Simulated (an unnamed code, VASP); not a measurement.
# One calculation of La3Si2O, two programs

```
La Si O
1.0
     3.40463    1.96566    3.44663
    -3.40463    1.96566    3.44663
     0.00000   -3.93133    3.44663
La Si O
3 2 1
Direct
  0.50000 0.00000 0.00000
  0.00000 0.50000 0.00000
  0.00000 0.00000 0.50000
  0.39071 0.39071 0.39071
  0.60929 0.60929 0.60929
  0.00000 0.00000 0.00000
```

Change from the starting cell: species swapped into the Lu2AlCo3 type (R-3m, No. 166).

Alike in both runs: task relaxation of cell and atoms; functional PBE; k mesh 6 × 6 × 6; occupations gaussian, width 0.1 eV; no spin polarisation.

|  | VASP | unnamed code |
| --- | --- | --- |
| version | VASP 6.6.1 | unnamed code |
| potentials or method | VASP PAW PBE potentials, release 64 (La, Si, O) | scalar-relativistic, plane waves, PAW |
| plane-wave cutoff (eV) | 600 | 420 |
| valence electrons in the cell | 47 | 47 |

The unnamed code gave:

* gap on the k mesh at the Fermi level, each at its own relaxed structure (eV): none
* relaxed volume (Å³/atom): 23.13
* relaxed length of the cell vector where the two differ most in proportion (Å): 5.232

What did VASP give for the same quantities?

gap on the k mesh at the Fermi level, each at its own relaxed structure (eV): none; relaxed volume (Å³/atom): 23.09; relaxed length of the cell vector where the two differ most in proportion (Å): 5.230.

A gap of «none» marks a metal or a gap that the smearing closes.

Spin-orbit coupling is off throughout.

Cost of the runs:

|  | VASP | unnamed code |
| --- | --- | --- |
| wall time | not given | 47 s |
| run on | 1 core | 1 thread |
| processor | Intel Xeon Platinum 8259CL (Skylake/Cascade Lake) | Arm Neoverse V1 |
| launch command | `mpirun -np 1 vasp_std > vasp.out` | `dft run input.yaml --threads 1 --pin off --max-ram 2560MiB --backend cpu --events-out ev --progress --plain --runs-dir out` |

Each time is that of a single run on a shared host, so it is rough. The unnamed code's time covers its whole relaxation, of 4 steps. The unnamed code was a development build.
